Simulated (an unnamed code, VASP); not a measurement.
## TiTe in VASP and in the unnamed code

```
CELL_PARAMETERS angstrom
3.89256 0.00000 0.00000
-1.94628 3.37105 0.00000
0.00000 0.00000 6.48726
ATOMIC_POSITIONS crystal
Te 0.66667 0.33333 0.75000
Te 0.33333 0.66667 0.25000
Ti 0.00000 0.00000 0.50000
Ti 0.00000 0.00000 0.00000
```

Change from the starting cell: volume scaled by 1.04.

Alike in both runs: task single point; functional PBEsol; k mesh 8 × 8 × 4; occupations fermi-dirac, width 0.05 eV; no spin polarisation.

|  | VASP | unnamed code |
| --- | --- | --- |
| version | VASP 6.6.1 | unnamed code |
| potentials or method | VASP PAW PBE potentials, release 64 (Te, Ti_sv), cutoff 520 eV | all-electron LAPW, scalar-relativistic |

VASP gave:

```
gap on the k mesh at the Fermi level (eV)                     : none
pressure (GPa)                                                : -0.5
traceless stress, the component that is largest in VASP (GPa) : 3.02
```

Question: Which values does the unnamed code return?

Answer: gap on the k mesh at the Fermi level (eV): none; pressure (GPa): -0.6; traceless stress, the component that is largest in VASP (GPa): 3.01.

VASP's potentials were made for PBE, not for PBEsol. A gap of «none» marks a metal or a gap that the smearing closes. The unnamed code ran all-electron here, and VASP with PAW potentials.

Spin-orbit coupling is off throughout.

Time and hardware:

- unnamed code: 15 s of wall time on 2 threads of an Arm Neoverse V2, started by `dft run input.yaml --threads 2 --pin off --max-ram 8192MiB --backend cpu --events-out ev --progress --plain --runs-dir out`.

Each time is that of a single run on a shared host, so it is rough. A time includes anything else that the run computed. The unnamed code was a development build.
